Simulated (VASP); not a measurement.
A run of VASP 6.6.1 is set up as follows.

Contents of INCAR:

```
ALGO = Normal
EDIFF = 1E-6
ENCUT = 520
GGA = PE
ISIF = 2
ISMEAR = 0
LASPH = T
LCHARG = F
LREAL = F
LWAVE = F
NBANDS = 14
NELM = 100
PREC = Accurate
SIGMA = 0.1
```

The input KPOINTS:

```
k-points
0
Gamma
  16 16 14
```

File POSCAR:

```
CoSi
1.0
    2.6168231338      0.0000000000      0.0000000000
    0.0000000000      2.6168231338      0.0000000000
    0.0000000000      0.0000000000      3.1358237220
Co Si
1 1
Direct
    0.0000000000      0.0000000000      0.0000000000
    0.5000000000      0.5000000000      0.5000000000
```

Potentials or basis: VASP PAW PBE potentials, release 64 (Co, Si).

Command:

```sh
$ cat potpaw_PBE.64/Co/POTCAR potpaw_PBE.64/Si/POTCAR > POTCAR
$ mpirun -np 1 vasp_std > vasp.out
```

**Question.** Estimate the pressure.

**Answer.** -0.1 GPa.

**Question.** Predict the band gap on the k mesh.

**Answer.** Zero (an odd number of electrons rules out a gap without spin polarisation).

Stress tensor (GPa, compression positive):
```
 0.01  0.00  0.00
 0.00  0.01  0.00
 0.00  0.00 -0.19
```

Caveat: the run has no spin polarisation. Spin polarisation is off, so any magnetic state and its effect on volume and gap are missing.

The PBE single point behind this (2 atoms in its input) needed 73 s of wall time on one MPI rank of Intel Xeon 8259CL. The host was shared, so the time is rough.
